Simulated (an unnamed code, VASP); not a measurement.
## In in VASP and in the unnamed code

Contents of INCAR:

```
SYSTEM = In
PREC = Accurate
ENCUT = 520
EDIFF = 1E-7
ISMEAR = 0
SIGMA = 0.15
LREAL = .False.
LASPH = .True.
NELM = 60
ALGO = Fast
ISIF = 2
LWAVE = .False.
LCHARG = .True.
GGA = PE
LELF = .True.
LVHAR = .True.
NBANDS = 12
```

File KPOINTS:

```
Automatic mesh
0
Gamma
  18 18 18
  0 0 0
```

POSCAR

```
In
1.0
   -1.7629112478      1.7629112478      2.2246466866
    1.7629112478     -1.7629112478      2.2246466866
    1.6273026902      1.6273026902     -2.2246466866
In
1
Direct
    0.0000000000      0.0000000000      0.0000000000
```

Input for the unnamed code:

```yaml
crystal:
  lattice:
    - [-1.7629112478, 1.7629112478, 2.2246466866]
    - [1.7629112478, -1.7629112478, 2.2246466866]
    - [1.6273026902, 1.6273026902, -2.2246466866]
  atoms:
    - { symbol: In, position: [0.0, 0.0, 0.0] }
basis:
  ecutwfc: 420
kpoints:
  mp_grid: { grid: [18, 18, 18] }
hamiltonian:
  xc: pbe
scf:
  occupations: { method: gaussian, width: 0.15 }
output:
  forces: true
  stress: true
  eigenvalues: true
  write_density: true
  write_potential: true
  elf: true
  volumetric_format: npy
```

Change from the starting cell: engineering shear strain xy -0.0800, normal strain along z -0.0700.

Alike in both runs: task single point; functional PBE; k mesh 18 × 18 × 18; occupations gaussian, width 0.15 eV; no spin polarisation.

|  | VASP | unnamed code |
| --- | --- | --- |
| version | VASP 6.6.1 | unnamed code |
| potentials or method | VASP PAW PBE potentials, release 64 (In_d) | scalar-relativistic, plane waves, PAW |
| plane-wave cutoff (eV) | 520 | 420 |
| valence electrons in the cell | 13 | 13 |

```tsv
	VASP	unnamed code	unnamed code less VASP
gap on the k mesh at the Fermi level (eV)	none	none	-
pressure (GPa)	3.1	3.2	+0.03
traceless stress, the component that is largest in VASP (GPa)	0.17	0.17	-0.002
```

A gap of «none» marks a metal or a gap that the smearing closes.

Cost of the runs:

- unnamed code: 21 s of wall time on 1 thread of an Arm Neoverse V1, started by `dft run input.yaml --threads 1 --pin off --max-ram 2048MiB --backend cpu --events-out ev --progress --plain --runs-dir out`.

Each run was timed once on a shared host, so it is rough. A run may also have computed things that aren't shown. The unnamed code was a development build.
